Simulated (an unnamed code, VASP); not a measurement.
**One calculation of CoSn3, two programs**

INCAR

```
SYSTEM = CoSn3
  PREC = Accurate
  ENCUT = 600
  EDIFF = 1E-6
  ISMEAR = 0
  SIGMA = 0.1
  LREAL = .False.
  LASPH = .True.
  NELM = 150
  ALGO = Fast
  ISIF = 3
  LWAVE = .False.
  LCHARG = .False.
  ISPIN = 2
  MAGMOM = 0 0 0 1.46
  LORBIT = 11
  LMAXMIX = 4
  GGA = PE
  IBRION = 2
  NSW = 100
  EDIFFG = -0.05
```

File KPOINTS:

```
regular mesh
0
Gamma
  6 6 6
  0 0 0
```

POSCAR

```
CoSn3
1.0
    4.2557164470      0.0000000000      0.0000000000
    0.0000000000      4.2557164470      0.0000000000
    0.0000000000      0.0000000000      4.2557164470
Sn Co
3 1
Direct
    0.0000000000      0.5000000000      0.5000000000
    0.5000000000      0.0000000000      0.5000000000
    0.5000000000      0.5000000000      0.0000000000
    0.0000000000      0.0000000000      0.0000000000
```

Input for the unnamed code:

```yaml
crystal:
  lattice:
    - [4.255716447, 0.0, 0.0]
    - [0.0, 4.255716447, 0.0]
    - [0.0, 0.0, 4.255716447]
  atoms:
    - { symbol: Sn, position: [0.0, 0.5, 0.5] }
    - { symbol: Sn, position: [0.5, 0.0, 0.5] }
    - { symbol: Sn, position: [0.5, 0.5, 0.0] }
    - { symbol: Co, position: [0.0, 0.0, 0.0], spin: 1.46 }
basis:
  ecutwfc: 420
kpoints:
  mp_grid: { grid: [6, 6, 6] }
hamiltonian:
  xc: pbe
scf:
  occupations: { method: gaussian, width: 0.1 }
output:
  forces: true
  stress: true
  eigenvalues: true
  populations: true
magnetization:
  spin_polarized: true
relax:
  adjacent_minimum: "off"
  f_tol: 0.05
  max_steps: 80
  cell: { stress_tol: 0.5 }
```

Alike in both runs: task relaxation of cell and atoms; functional PBE; k mesh 6 × 6 × 6; occupations gaussian, width 0.1 eV; collinear spin.

```csv
,VASP,unnamed code
version,VASP 6.6.1,unnamed code
potentials or method,"VASP PAW PBE potentials, release 64 (Sn_d, Co), cutoff 600 eV","scalar-relativistic, plane waves, PAW"
valence electrons in the cell,51,59
```

The unnamed code gave:

```
gap on the k mesh at the Fermi level, each at its own relaxed structure (eV) : none
net moment per atom (μB)                                                     : 0.40
size of the moment on the site where the two differ most (μB)                : 1.64
relaxed volume (Å³/atom)                                                     : 22.59
relaxed cell length with the largest relative difference (Å)                 : 4.488
```

Q: Which values does VASP return?

A: gap on the k mesh at the Fermi level, each at its own relaxed structure (eV): none; net moment per atom (μB): 0.00; size of the moment on the site where the two differ most (μB): 0.00; relaxed volume (Å³/atom): 22.21; relaxed cell length with the largest relative difference (Å): 4.462.

The net moments are unlike, so the other rows may belong to different states. Site moments also hang on the region over which each program counts them. A gap of «none» marks a metal or a gap that the smearing closes. VASP's potentials hold 51 valence electrons a cell and the unnamed code's 59, so a difference there can come from the potentials and not from the codes.

Noted on VASP's run: the volume moved by over 15 %.

How long it took:

|  | unnamed code | VASP |
| --- | --- | --- |
| wall time | 38 s | not given |
| run on | 1 thread | 1 core |
| processor | Intel Xeon Platinum 8375C (Ice Lake) | Intel Xeon Platinum 8488C (Sapphire Rapids) |
| launch command | `dft run input.yaml --threads 1 --pin off --max-ram 2560MiB --backend cpu --events-out ev --progress --plain --runs-dir out` | `mpirun -np 1 vasp_std > vasp.out` |

Each run was timed once on a host shared with other jobs, which can slow it. The unnamed code's time covers its whole relaxation, of 4 steps. The unnamed code was a development build. These times show the scale of the cost.
